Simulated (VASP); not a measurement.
Crystal: LaHg.

```
La Hg
1.0
     3.91581    0.00000    0.00000
     0.00000    3.91581    0.00000
     0.00000    0.00000    3.91581
La Hg
1 1
Direct
  0.50000 0.50000 0.50000
  0.00000 0.00000 0.00000
```

* Program: VASP 6.6.1
* Task: relaxation of cell and atoms
* Functional: PBEsol
* Potentials or basis: VASP PAW PBE potentials, release 64 (La, Hg)
* Cutoff: 500 eV
* k mesh: 12 × 12 × 12
* Occupations: gaussian, width 0.1 eV
* Spin: no spin polarisation

At the start: pressure -3.1 GPa; volume 30.02 Å³/atom.

**Question.** How do energy, volume and symmetry change on relaxing?

**Answer.** Over 3 steps the energy falls by 18.3 meV/atom and the volume is 28.24 Å³/atom (-5.9 %); space group Pm-3m (No. 221, to 0.1 Å) before and after.

The path:
| step | energy change (eV) | largest force (eV/Å) | pressure (GPa) | volume (Å³) |
| --- | --- | --- | --- | --- |
| 1 | 0.0000 | 0.0000 | -3.10 | 60.04 |
| 2 | -0.0305 | 0.0000 | 1.48 | 55.13 |
| 3 | -0.0366 | 0.0000 | 0.00 | 56.47 |

Final structure:
```cif
data_structure
_symmetry_space_group_name_H-M 'P 1'
_symmetry_Int_Tables_number 1
_cell_length_a 3.8366
_cell_length_b 3.8366
_cell_length_c 3.8366
_cell_angle_alpha 90.000
_cell_angle_beta 90.000
_cell_angle_gamma 90.000
_cell_volume 56.47
loop_
_atom_site_label
_atom_site_type_symbol
_atom_site_fract_x
_atom_site_fract_y
_atom_site_fract_z
_atom_site_occupancy
La1 La 0.50000 0.50000 0.50000 1
Hg1 Hg 0.00000 0.00000 0.00000 1
```

Caveat: the PAW data sets were made with another functional, which shifts forces and pressure a little.

Cost: the PBEsol cell relaxation behind this (2 atoms in its input) took 3.3 min of wall time on one MPI rank of Intel Xeon Platinum 8259CL (Skylake/Cascade Lake). Command: `mpirun -np 1 vasp_std > vasp.out`. The host was shared, so the time is rough.
